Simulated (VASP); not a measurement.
A run of VASP 6.6.1 is set up as follows.

Contents of POSCAR:

```
TiO
1.0
    3.0309987015      0.0000000000      0.0000000000
   -1.5154993507      2.6249218743      0.0000000000
    0.0000000000      0.0000000000      3.2377000000
Ti O
1 1
Direct
    0.6666666667      0.3333333333      0.0000000000
    0.0857168368      0.1714336737      0.5000000000
```

The input INCAR.step1:

```
SYSTEM = TiO
PREC     = Accurate       ! precision mode
ENCUT    = 660            ! plane-wave cutoff, eV
ISMEAR   = 0              ! smearing method
SIGMA    = 0.03           ! smearing width, eV
LREAL    = .False.        ! projectors in reciprocal space
LASPH    = .True.         ! aspherical terms in the spheres
NELM     = 120            ! most SCF steps
NBANDS   = 16             ! bands
GGA      = PE             ! functional
ALGO     = Normal         ! electronic algorithm
EDIFF    = 1E-5           ! SCF threshold, eV
LWAVE    = .True.         ! write WAVECAR
LCHARG   = .False.        ! write CHGCAR
GGA_COMPAT= .False.
```

The input INCAR.step2:

```
SYSTEM = TiO
PREC     = Accurate       ! precision mode
ENCUT    = 660            ! plane-wave cutoff, eV
EDIFF    = 1E-6           ! SCF threshold, eV
ISMEAR   = 0              ! smearing method
SIGMA    = 0.03           ! smearing width, eV
LREAL    = .False.        ! projectors in reciprocal space
LASPH    = .True.         ! aspherical terms in the spheres
NELM     = 120            ! most SCF steps
ALGO     = Normal         ! electronic algorithm
ISIF     = 2              ! what is computed and relaxed
LWAVE    = .False.        ! write WAVECAR
LCHARG   = .True.         ! write CHGCAR
METAGGA  = R2SCAN         ! meta-GGA
LMIXTAU  = .True.       
LELF     = .True.         ! ELF
LVHAR    = .True.       
NBANDS   = 16             ! bands
ISTART   = 1            
GGA_COMPAT= .False.
```

File KPOINTS:

```
Automatic mesh
0
Gamma
  12 12 10
  0 0 0
```

Potentials or basis: VASP PAW PBE potentials, release 64 (Ti_sv, O).

The run is started by

```sh
$ cat potpaw_PBE.64/Ti_sv/POTCAR potpaw_PBE.64/O/POTCAR > POTCAR
$ cp INCAR.step1 INCAR
$ mpirun -np 1 vasp_std > vasp.out
$ cp INCAR.step2 INCAR
$ mpirun -np 1 vasp_std > vasp.out
```

(1) Predict the band gap on the k mesh.

(2) Predict the largest force.

Answers

(1) zero (bands 9 and 10 overlap by 0.24 eV).

(2) 0.770 eV/Å.

Caveat: the cell differs from its parent crystal (atom 2 (O) moved by (+0.450, +0.000) A along y and z); the PAW data sets were made with another functional, which shifts forces and pressure a little; semilocal functionals often make such compounds metallic where correlation or magnetic order opens a gap, which also shifts bond lengths.

Run time: the r2SCAN single point behind this (2 atoms in its input) needed 14 min of wall time on one MPI rank of Intel Xeon 8259CL. The host was shared, so the time is rough.
